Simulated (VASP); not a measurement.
A run of VASP 6.6.1:

Contents of INCAR:

```
PREC = Accurate
ENCUT = 500
EDIFF = 1E-6
ISMEAR = 0
SIGMA = 0.2
LREAL = F
LASPH = T
NELM = 120
ALGO = Normal
ISIF = 2
LWAVE = F
LCHARG = F
GGA = PE
NBANDS = 68
GGA_COMPAT = F
```

KPOINTS

```
Automatic mesh
0
Gamma
  3 3 3
```

File POSCAR:

```
Ga2AsSe4
1.0
    0.0000000000      5.5790059816      5.5790059816
    5.5790059816      0.0000000000      5.5790059816
    5.5790059816      5.5790059816      0.0000000000
Ga As Se
4 2 8
Direct
    0.1250000000      0.1250000000      0.6250000000
    0.1250000000      0.6250000000      0.1250000000
    0.1250000000      0.1250000000      0.1250000000
    0.6250000000      0.1250000000      0.1250000000
    0.7500000000      0.7500000000      0.7500000000
    0.5000000000      0.5000000000      0.5000000000
    0.8837256069      0.3488231794      0.8837256069
    0.3488231794      0.8837256069      0.8837256069
    0.8837256069      0.8837256069      0.8837256069
    0.8837256069      0.8837256069      0.3488231794
    0.3662743931      0.3662743931      0.9011768206
    0.3662743931      0.9011768206      0.3662743931
    0.3662743931      0.3662743931      0.3662743931
    0.9011768206      0.3662743931      0.3662743931
```

Potentials or basis: VASP PAW PBE potentials, release 64 (Ga_d, As, Se).

Run with:

```sh
$ cat potpaw_PBE.64/Ga_d/POTCAR potpaw_PBE.64/As/POTCAR potpaw_PBE.64/Se/POTCAR > POTCAR
$ mpirun -np 1 vasp_std > vasp.out
```

Hardware: 1 thread of Intel Xeon 8481C, with other jobs on the host.

Problem. Estimate the wall time of this run.

Solution. It took 3.7 min on 1 thread of Intel Xeon 8481C, on a shared host, peak memory 0.51 GiB. Counts: scf iterations 14, k points 4.
